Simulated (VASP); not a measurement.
A run of VASP 6.6.1 is set up as follows.

INCAR

```
SYSTEM = Al
PREC = Accurate
ENCUT = 520
EDIFF = 1E-6
ISMEAR = 0
SIGMA = 0.1
LREAL = .False.
LASPH = .True.
NELM = 100
ALGO = Normal
ISIF = 2
LWAVE = .False.
LCHARG = .False.
LDIPOL = .True.
IDIPOL = 3
DIPOL = 0.5 0.5 0.500
GGA = PE
EFIELD = -0.1
ISYM = 0
NBANDS = 32
```

File KPOINTS:

```
Automatic mesh
0
Gamma
  9 8 1
  0 0 0
```

Contents of POSCAR:

```
Al
1.0
    4.0406222370      0.0000000000      0.0000000000
   -2.0203111185      4.5175529967      0.0000000000
    0.0000000000      0.0000000000     25.8421271921
Al
13
Direct
    0.7000000000      0.4000000000      0.2902237863
    0.4000000000      0.8000000000      0.3251864886
    0.1000000000      0.2000000000      0.3601491909
    0.8000000000      0.6000000000      0.3951118932
    0.5000000000      0.0000000000      0.4300745954
    0.2000000000      0.4000000000      0.4650372977
    0.9000000000      0.8000000000      0.5000000000
    0.6000000000      0.2000000000      0.5349627023
    0.3000000000      0.6000000000      0.5699254046
    0.0000000000      0.0000000000      0.6048881068
    0.7000000000      0.4000000000      0.6398508091
    0.4000000000      0.8000000000      0.6748135114
    0.1000000000      0.2000000000      0.7097762137
```

Potentials or basis: VASP PAW PBE potentials, release 64 (Al).

The run is started by

```console
$ cat potpaw_PBE.64/Al/POTCAR > POTCAR
$ mpirun -np 1 vasp_std > vasp.out
```

**Question.** Estimate the largest force.

**Answer.** 0.319 eV/Å.

**Question.** Estimate the band gap on the k mesh.

**Answer.** Zero (an odd number of electrons rules out a gap without spin polarisation).

Forces on the atoms (eV/Å):
```
Al   0.003 -0.044  0.316
Al  -0.001  0.070 -0.283
Al  -0.003 -0.018 -0.124
Al   0.012  0.037 -0.053
Al   0.004 -0.036 -0.029
Al   0.003 -0.049 -0.059
Al   0.000  0.000  0.000
Al  -0.003  0.050  0.057
Al  -0.004  0.034  0.032
Al  -0.012 -0.037  0.048
Al   0.003  0.018  0.125
Al   0.001 -0.069  0.285
Al  -0.003  0.044 -0.313
```

Cost: the PBE single point behind this (13 atoms in its input) took 20 min of wall time on one MPI rank of Intel Xeon Platinum 8488C (Sapphire Rapids). The host was shared, so the time is rough.
